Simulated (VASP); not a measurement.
# MgS (Fm-3m) in VASP: notebook

The runs below take MgS through single point, with r2SCAN.

All numbers are computed with VASP 6.6.1; they aren't measurements. Logs are shortened: lines on timing, memory, paths and dates and some standing lists are left out, and cuts for length are marked.

### 1 The cell of the first run

Symmetry: Fm-3m, No. 225, cubic system. Conventional cell: a = 5.154 Å, b = 5.154 Å, c = 5.154 Å, α = 90.00°, β = 90.00°, γ = 90.00°. Within 3.4 Å of Mg (site symmetry m-3m) lie 6 S at 2.58 Å. S (site symmetry m-3m) has 6 Mg at 2.58 Å within 3.4 Å.

### 2 Single point, r2SCAN (strained cell)

POSCAR reads:

```
MgS
1.0
    0.0000000000      2.5767685332      2.5767685332
    2.5767685332      0.0000000000      2.5767685332
    2.5767685332      2.5767685332      0.0000000000
Mg S
1 1
Direct
    0.0000000000      0.0000000000      0.0000000000
    0.5000000000      0.5000000000      0.5000000000
```

INCAR.step1 reads:

```
SYSTEM = MgS
ALGO     = Normal         ! electronic algorithm
EDIFF    = 1E-5           ! SCF threshold, eV
ENCUT    = 660            ! plane-wave cutoff, eV
GGA      = PE             ! functional
GGA_COMPAT= .FALSE.      
ISMEAR   = 0              ! smearing method
LASPH    = .TRUE.         ! aspherical terms in the spheres
LCHARG   = .FALSE.        ! write CHGCAR
LREAL    = .FALSE.        ! projectors in reciprocal space
LWAVE    = .TRUE.         ! write WAVECAR
NBANDS   = 11             ! bands
NELM     = 120            ! most SCF steps
PREC     = Accurate       ! precision mode
SIGMA    = 0.02           ! smearing width, eV
```

INCAR.step2 reads:

```
SYSTEM = MgS
ALGO     = Normal         ! electronic algorithm
EDIFF    = 1E-6           ! SCF threshold, eV
ENCUT    = 660            ! plane-wave cutoff, eV
GGA_COMPAT= .FALSE.      
ISIF     = 2              ! what is computed and relaxed
ISMEAR   = 0              ! smearing method
ISTART   = 1            
LASPH    = .TRUE.         ! aspherical terms in the spheres
LCHARG   = .TRUE.         ! write CHGCAR
LELF     = .TRUE.         ! ELF
LMIXTAU  = .TRUE.       
LREAL    = .FALSE.        ! projectors in reciprocal space
LVHAR    = .TRUE.       
LWAVE    = .FALSE.        ! write WAVECAR
METAGGA  = R2SCAN         ! meta-GGA
NBANDS   = 11             ! bands
NELM     = 120            ! most SCF steps
PREC     = Accurate       ! precision mode
SIGMA    = 0.02           ! smearing width, eV
```

KPOINTS reads:

```
k-points
0
G
  6 6 6
  0 0 0
```

Potentials or basis: VASP PAW PBE potentials, release 64 (Mg, S).

Run with:

```
$ cat potpaw_PBE.64/Mg/POTCAR potpaw_PBE.64/S/POTCAR > POTCAR
$ cp INCAR.step1 INCAR
$ mpirun -np 1 vasp_std > vasp.out
$ cp INCAR.step2 INCAR
$ mpirun -np 1 vasp_std > vasp.out
```

OUTCAR:

```text
SYSTEM = MgS
   EDIFF = 1E-6
   ENCUT = 660
   ISIF = 2
   ISMEAR = 0
   ISTART = 1
   LASPH = .TRUE.
   LREAL = .FALSE.
   METAGGA = R2SCAN
   NELM = 120
   PREC = Accurate

 ion  position               nearest neighbor table
   1  0.000  0.000  0.000-   2 2.58   2 2.58   2 2.58   2 2.58   2 2.58   2 2.58
   2  0.500  0.500  0.500-   1 2.58   1 2.58   1 2.58   1 2.58   1 2.58   1 2.58

  LATTYP: Found a face centered cubic cell.
 ALAT       =     5.1535370664

  Lattice vectors:

 A1 = (   0.0000000000,   2.5767685332,   2.5767685332)
 A2 = (   2.5767685332,   0.0000000000,   2.5767685332)
 A3 = (   2.5767685332,   2.5767685332,   0.0000000000)

Analysis of symmetry for initial positions (statically):
=====================================================================
 Subroutine PRICEL returns:
 Original cell was already a primitive cell.

 Routine SETGRP: Setting up the symmetry group for a
 face centered cubic supercell.

 Subroutine GETGRP returns: Found 48 space group operations
 (whereof 48 operations were pure point group operations)
 out of a pool of 48 trial point group operations.

The static configuration has the point symmetry O_h .

Analysis of symmetry for dynamics (positions and initial velocities):
=====================================================================
 Subroutine PRICEL returns:
 Original cell was already a primitive cell.

 Routine SETGRP: Setting up the symmetry group for a
 face centered cubic supercell.

 Subroutine GETGRP returns: Found 48 space group operations
 (whereof 48 operations were pure point group operations)
 out of a pool of 48 trial point group operations.

The dynamic configuration has the point symmetry O_h .

 Subroutine INISYM returns: Found 48 space group operations
 (whereof 48 operations are pure point group operations),
 and found     1 'primitive' translations

----------------------------------------------------------------------------------------

                                     Primitive cell

  volume of cell :      34.2181

  direct lattice vectors                    reciprocal lattice vectors
     0.000000000  2.576768533  2.576768533    -0.194041488  0.194041488  0.194041488
     2.576768533  0.000000000  2.576768533     0.194041488 -0.194041488  0.194041488
     2.576768533  2.576768533  0.000000000     0.194041488  0.194041488 -0.194041488

  length of vectors
     3.644101007  3.644101007  3.644101007     0.336089716  0.336089716  0.336089716

  position of ions in fractional coordinates (direct lattice)
     0.000000000  0.000000000  0.000000000
     0.500000000  0.500000000  0.500000000

  ion indices of the primitive-cell ions
   primitive index   ion index
                 1           1
                 2           2

----------------------------------------------------------------------------------------

 KPOINTS: k-points

Automatic generation of k-mesh.
 Grid dimensions read from file:
 generate k-points for:    6    6    6

 Generating k-lattice:

  Cartesian coordinates                     Fractional coordinates (reciprocal lattice)
    -0.032340248  0.032340248  0.032340248     0.166666667  0.000000000  0.000000000
     0.032340248 -0.032340248  0.032340248     0.000000000  0.166666667  0.000000000
     0.032340248  0.032340248 -0.032340248     0.000000000  0.000000000  0.166666667

  Length of vectors
     0.056014953  0.056014953  0.056014953

  Shift w.r.t. Gamma in fractional coordinates (k-lattice)
     0.000000000  0.000000000  0.000000000

 Subroutine IBZKPT returns following result:
 ===========================================

 Found     16 irreducible k-points:

 Following reciprocal coordinates:
            Coordinates               Weight
  0.000000  0.000000  0.000000      1.000000
  0.166667  0.000000  0.000000      8.000000
  0.333333  0.000000  0.000000      8.000000
  0.500000  0.000000  0.000000      4.000000
  0.166667  0.166667  0.000000      6.000000
  0.333333  0.166667  0.000000     24.000000
[... 8 lines left out ...]
 -0.333333  0.333333  0.166667     24.000000
 -0.333333  0.500000  0.166667     12.000000
   k-points           NKPTS =     16   k-points in BZ     NKDIM =     16   number of bands    NBANDS=     11
   number of dos      NEDOS =    301   number of ions     NIONS =      2
   total plane-waves  NPLWV =  32768
   dimension x,y,z NGX =    32 NGY =   32 NGZ =   32
   dimension x,y,z NGXF=    64 NGYF=   64 NGZF=   64
   ions per type =               1   1
   NGX,Y,Z   is equivalent  to a cutoff of  14.60, 14.60, 14.60 a.u.
   NGXF,Y,Z  is equivalent  to a cutoff of  29.20, 29.20, 29.20 a.u.
 SYSTEM =  MgS
   PREC   = accura    normal or accurate (medium, high low for compatibility)
   ISTART =      1    job   : 0-new  1-cont  2-samecut
   ICHARG =      0    charge: 1-file 2-atom 10-const
   ISPIN  =      1    spin polarized calculation?
   LNONCOLLINEAR =      F non collinear calculations
   LSORBIT =      F    spin-orbit coupling
   LASPH  =      T    aspherical Exc in radial PAW
   ENCUT  =  660.0 eV  48.51 Ry    6.96 a.u.   7.63  7.63  7.63*2*pi/ulx,y,z
   NELM   =    120;   NELMIN=  2; NELMDL=  0     # of ELM steps
   EDIFF  = 0.1E-05   stopping-criterion for ELM
   LREAL  =      F    real-space projection
   EDIFFG = 0.1E-04   stopping-criterion for IOM
   NSW    =      0    number of steps for IOM
   IBRION =     -1    ionic relax: 0-MD 1-quasi-New 2-CG
   NFREE  =      0    steps in history (QN), initial steepest desc. (CG)
   ISIF   =      2    stress and relaxation
   ISYM   =      2    0-nonsym 1-usesym 2-fastsym
   POTIM  = 0.5000    time-step for ionic-motion
   TEBEG  =    0.0;   TEEND  =   0.0 temperature during run
   PSTRESS=    0.0 pullay stress
   NELECT =       8.0000    total number of electrons
   NUPDOWN=      -1.0000    fix difference up-down
   EMIN   =  10.00;   EMAX   =-10.00  energy-range for DOS
   EFERMI =   0.00;   METHOD = LEGACY
   ISMEAR =     0;   SIGMA  =   0.02  broadening in eV -4-tet -1-fermi 0-gaus
   EFERMI_NEDOS =   21; number of points for ismear=-14 and -15
   IALGO  =     38    algorithm
   IMIX   =      4    mixing-type and parameters
     AMIX     =   0.40;   BMIX     =  1.00
     AMIX_MAG =   1.60;   BMIX_MAG =  1.00
  volume/ion in A,a.u.               =      17.11       115.46
  Fermi-wavevector in a.u.,A,eV,Ry     =   1.008524  1.905833 13.838757  1.017120
  Thomas-Fermi vector in A             =   2.141396
   LORBIT       =      0    0 simple, 1 ext, 2 COOP (PROOUT), +10 PAW based schemes
   METAGGA = R2SCAN    functional components
   LHFCALC =     F    Hartree Fock is set to
   AEXX    =    0.0000 exact exchange contribution
   IVDW    =     0    specifies the selected vdW correction
   LEPSILON=     F    determine dielectric tensor
   LRPA    =     F    only Hartree local field effects (RPA)
 non-spin polarized calculation
 Gauss-broadening in eV      SIGMA  =   0.02
  energy-cutoff  :      660.00
  volume of cell :       34.22
 maximum number of plane-waves:      1363
 NGX is ok and might be reduce to    32

 number of electron       8.0000000 magnetization

 Free energy of the ion-electron system (eV)
  ---------------------------------------------------
  ext. energy  EPLUGINS =         0.00000000
  ---------------------------------------------------
  free energy    TOTEN  =       -15.50469621 eV

  energy without entropy =      -15.50469621  energy(sigma->0) =      -15.50469621

 E-fermi :   3.9048     XC(G=0): -10.2178

 val. band max:        3.7552246967   @ k =   0.0000   0.0000   0.0000
 cond. band min:       7.2492209589   @ k =   0.5000   0.5000   0.0000
 fundamental gap:      3.4939962622
 Fermi energy:         3.9047555328

 k-point     1 :       0.0000    0.0000    0.0000
  band No.  band energies     occupation
      1      -9.5999      2.00000
      2       3.7552      2.00000
      3       3.7552      2.00000
      4       3.7552      2.00000
      5       8.6163      0.00000
      6      12.2629      0.00000
      7      12.2629      0.00000
      8      12.2629      0.00000
      9      14.7275      0.00000
     10      14.7275      0.00000
     11      17.3773      0.00000

 k-point     2 :       0.1667    0.0000    0.0000
  band No.  band energies     occupation
      1      -9.3163      2.00000
      2       2.1209      2.00000
      3       3.5679      2.00000
      4       3.5679      2.00000
      5       9.5888      0.00000
      6      12.1418      0.00000
      7      12.5761      0.00000
      8      12.5761      0.00000
      9      14.1020      0.00000
     10      14.1020      0.00000
     11      17.5050      0.00000

 k-point     3 :       0.3333    0.0000    0.0000
  band No.  band energies     occupation
      1      -8.6306      2.00000
      2      -0.2203      2.00000
      3       3.2433      2.00000
      4       3.2433      2.00000
      5       9.2966      0.00000
      6      11.7295      0.00000
      7      11.7295      0.00000
      8      14.3606      0.00000
      9      16.0716      0.00000
     10      16.0716      0.00000
     11      16.5349      0.00000

 k-point     4 :       0.5000    0.0000    0.0000
  band No.  band energies     occupation
      1      -8.1914      2.00000
      2      -1.2815      2.00000
      3       3.1001      2.00000
      4       3.1001      2.00000
      5       9.0138      0.00000
      6      11.2894      0.00000
      7      11.2894      0.00000
      8      15.3180      0.00000
      9      17.1692      0.00000
     10      18.9608      0.00000
     11      18.9608      0.00000

 k-point     5 :       0.1667    0.1667    0.0000
  band No.  band energies     occupation
      1      -9.2241      2.00000
      2       2.2357      2.00000
      3       3.1881      2.00000
      4       3.1881      2.00000
      5      10.1434      0.00000
      6      10.7989      0.00000
      7      12.4544      0.00000
      8      13.5221      0.00000
      9      13.5221      0.00000
     10      15.2133      0.00000
     11      19.2874      0.00000
[... 99 lines left out ...]
 k-point    13 :       0.5000    0.5000    0.0000
  band No.  band energies     occupation
      1      -7.7827      2.00000
      2      -0.6733      2.00000
      3       1.9592      2.00000
      4       1.9592      2.00000
      5       7.2492      0.00000
      6       8.5891      0.00000
      7      17.2017      0.00000
      8      17.3266      0.00000
      9      18.6071      0.00000
     10      18.6071      0.00000
     11      20.4948      0.00000

 k-point    14 :       0.5000    0.3333    0.1667
  band No.  band energies     occupation
      1      -8.1602      2.00000
      2      -0.0752      2.00000
      3       1.4357      2.00000
      4       2.4464      2.00000
      5       9.8086      0.00000
      6      10.9696      0.00000
      7      11.8893      0.00000
      8      14.5983      0.00000
      9      16.2365      0.00000
     10      19.7959      0.00000
     11      20.3299      0.00000

 k-point    15 :      -0.3333    0.3333    0.1667
  band No.  band energies     occupation
      1      -7.8601      2.00000
      2      -0.3476      2.00000
      3       0.8922      2.00000
      4       2.0858      2.00000
      5       9.8141      0.00000
      6      11.2071      0.00000
      7      13.2668      0.00000
      8      13.5058      0.00000
      9      17.0369      0.00000
     10      19.0836      0.00000
     11      20.5167      0.00000

 k-point    16 :      -0.3333    0.5000    0.1667
  band No.  band energies     occupation
      1      -7.7471      2.00000
      2      -0.2061      2.00000
      3       1.0250      2.00000
      4       1.4630      2.00000
      5       8.9017      0.00000
      6      10.5408      0.00000
      7      13.8143      0.00000
      8      14.4853      0.00000
      9      19.0439      0.00000
     10      20.1863      0.00000
     11      20.4572      0.00000

------------------------ aborting loop because EDIFF is reached ----------------------------------------

  FORCE on cell =-STRESS in cart. coord.  units (eV):
  Direction    XX          YY          ZZ          XY          YZ          ZX
  --------------------------------------------------------------------------------------
  -------------------------------------------------------------------------------------
  Total        0.4232052      0.4232052      0.4232052      0.0000000      0.0000000      0.0000000
  in kB       19.8155148     19.8155148     19.8155148      0.0000000      0.0000000      0.0000000
  external PRESSURE =      19.8155148 kB  Pullay stress =       0.0000000 kB

 VOLUME and BASIS-vectors are now :
 -----------------------------------------------------------------------------
  energy-cutoff  :      660.00
  volume of cell :       34.22
      direct lattice vectors                 reciprocal lattice vectors
     0.000000000  2.576768533  2.576768533    -0.194041488  0.194041488  0.194041488
     2.576768533  0.000000000  2.576768533     0.194041488 -0.194041488  0.194041488
     2.576768533  2.576768533  0.000000000     0.194041488  0.194041488 -0.194041488

 POSITION                                       TOTAL-FORCE (eV/Angst)
 -----------------------------------------------------------------------------------
      0.00000      0.00000      0.00000         0.000000      0.000000     -0.000000
      2.57677      2.57677      2.57677         0.000000     -0.000000      0.000000
 -----------------------------------------------------------------------------------
    total drift:                               -0.000000     -0.000000      0.000000

  FREE ENERGIE OF THE ION-ELECTRON SYSTEM (eV)
  ---------------------------------------------------
  free  energy   TOTEN  =       -15.5046962082 eV

  energy  without entropy=      -15.5046962082  energy(sigma->0) =      -15.50469621
```

Run time: 40 s. Hardware: 1 thread of Intel Xeon (Emerald Rapids), shared host; peak memory 0.19 GiB.

Results:

```
Free energy            : -15.5047 eV
Pressure               : 2.0 GPa
Band gap on the k mesh : 3.49 eV (least direct gap 4.86 eV)
```

Caveat: the cell differs from its parent crystal (strained cell); the PAW data sets were made with another functional, which shifts forces and pressure a little. A k mesh can miss the band edges.

### 3 Single point, r2SCAN

POSCAR is that of step 2.

INCAR.step1 reads:

```
SYSTEM = MgS
  ALGO = Normal
  EDIFF = 1E-5
  ENCUT = 660
  GGA = PE
  GGA_COMPAT = .False.
  ISMEAR = 0
  LASPH = .True.
  LCHARG = .False.
  LREAL = .False.
  LWAVE = .True.
  NBANDS = 11
  NELM = 120
  PREC = Accurate
  SIGMA = 0.01
```

INCAR.step2 reads:

```
SYSTEM = MgS
  ALGO = Normal
  EDIFF = 1E-6
  ENCUT = 660
  GGA_COMPAT = .False.
  ISIF = 2
  ISMEAR = 0
  ISTART = 1
  LASPH = .True.
  LCHARG = .True.
  LELF = .True.
  LMIXTAU = .True.
  LREAL = .False.
  LVHAR = .True.
  LWAVE = .False.
  METAGGA = R2SCAN
  NBANDS = 11
  NELM = 120
  PREC = Accurate
  SIGMA = 0.01
```

KPOINTS reads:

```
k-points
0
Gamma
  6 6 6
  0 0 0
```

Potentials or basis: VASP PAW PBE potentials, release 64 (Mg, S).

Run with:

```
$ cat potpaw_PBE.64/Mg/POTCAR potpaw_PBE.64/S/POTCAR > POTCAR
$ cp INCAR.step1 INCAR
$ mpirun -np 1 vasp_std > vasp.out
$ cp INCAR.step2 INCAR
$ mpirun -np 1 vasp_std > vasp.out
```

Wall time 36 s (1 thread of Intel Xeon 8481C, shared host); peak memory 0.19 GiB.

Results (log left out):

| Item | Value |
| --- | --- |
| Free energy | -15.5047 eV |
| Pressure | 2.0 GPa |
| Band gap on the k mesh | 3.49 eV (least direct gap 4.86 eV) |

Levels at points of the mesh, in eV from the valence-band top:
| k point | band 1 | band 2 | band 3 | band 4 | band 5 | band 6 | band 7 | band 8 |
| --- | --- | --- | --- | --- | --- | --- | --- | --- |
| (0.00, 0.00, 0.00) | -13.36 | 0.00 | 0.00 | 0.00 | 4.86 | 8.51 | 8.51 | 8.51 |
| (0.50, 0.00, 0.00) | -11.95 | -5.04 | -0.66 | -0.66 | 5.26 | 7.53 | 7.53 | 11.56 |
| (0.50, 0.50, 0.00) | -11.54 | -4.43 | -1.80 | -1.80 | 3.49 | 4.83 | 13.45 | 13.57 |

Caveat: the PAW data sets were made with another functional, which shifts forces and pressure a little. A k mesh can miss the band edges.
